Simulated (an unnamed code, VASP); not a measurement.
# Y2C in VASP and in the unnamed code

File INCAR:

```
ALGO     = Normal         # electronic algorithm
EDIFF    = 1E-8           # SCF threshold, eV
ENCUT    = 520            # plane-wave cutoff, eV
ISIF     = 2              # what is computed and relaxed
ISMEAR   = -1             # smearing method
LASPH    = T              # aspherical terms in the spheres
LCHARG   = F              # write CHGCAR
LEFG     = T            
LREAL    = F              # projectors in reciprocal space
LWAVE    = F              # write WAVECAR
NBANDS   = 20             # bands
NELM     = 100            # most SCF steps
PREC     = Accurate       # precision mode
SIGMA    = 0.05           # smearing width, eV
```

KPOINTS

```
k-points
0
Gamma
  10 10 10
```

Contents of POSCAR:

```
Y2C
1.0
    1.8124150000      1.0463982881      5.9880000000
   -1.8124150000      1.0463982881      5.9880000000
    0.0000000000     -2.0927965763      5.9880000000
Y C
2 1
Direct
    0.2424542000      0.2424542000      0.3024542000
    0.7420700000      0.7420700000      0.7420700000
    0.0154758000      0.0154758000     -0.0445242000
```

Input for the unnamed code:

```yaml
crystal:
  lattice:
    - [1.812415, 1.0463982881, 5.988]
    - [-1.812415, 1.0463982881, 5.988]
    - [0.0, -2.0927965763, 5.988]
  atoms:
    - { symbol: "Y", position: [0.2424542, 0.2424542, 0.3024542] }
    - { symbol: "Y", position: [0.74207, 0.74207, 0.74207] }
    - { symbol: C, position: [0.0154758, 0.0154758, -0.0445242] }
kpoints:
  mp_grid: { grid: [10, 10, 10] }
scf:
  occupations: { method: fermi_dirac, width: 0.05 }
hamiltonian:
  xc: lda
  pseudopotentials: { kind: paw }
output:
  forces: true
  stress: true
  eigenvalues: true
  efg: { contact_densities: true }
  populations: true
```

Change from the starting cell: shortest bond scaled by 0.88, PAW files.

Alike in both runs: task electric field gradients; functional LDA; k mesh 10 × 10 × 10; occupations fermi-dirac, width 0.05 eV; no spin polarisation.

```csv
,VASP,unnamed code
version,VASP 6.6.1,unnamed code
potentials or method,"VASP PAW LDA potentials, release 64 (Y_sv, C)","PAW with the unnamed code's default frozen-core files, scalar-relativistic"
plane-wave cutoff (eV),520,420
valence electrons in the cell,26,26
```

|  | VASP | unnamed code | unnamed code less VASP |
| --- | --- | --- | --- |
| pressure (GPa) | -2.1 | -2.1 | -0.01 |
| traceless stress, the component that is largest in VASP (GPa) | -4.46 | -4.46 | +0.006 |
| rms of the force components (eV/Å) | 0.888 | 0.885 | -0.0032 |
| size of Vzz on the site where it differs most (V/Å²) | 56.0 | 62.5 | +6.50 |

LDA's correlation is that of Perdew and Zunger in VASP and of Perdew and Wang (1992) in the unnamed code. Atom by atom the forces differ by 0.005 eV/Å (rms over components).

Run times:

|  | VASP | unnamed code |
| --- | --- | --- |
| wall time | not given | 30 s |
| run on | 1 core | 1 thread |
| processor | AMD EPYC 9R45 (Zen 5) | Arm Neoverse V2 |
| launch command | `mpirun -np 1 vasp_std > vasp.out` | `dft run input.yaml --threads 1 --pin off --max-ram 3072MiB --backend cpu --events-out ev --progress --plain --runs-dir out` |

Each run was timed once on a shared host, so it is rough. A time includes anything else that the run computed. The unnamed code was a development build. These times show the scale of the cost.
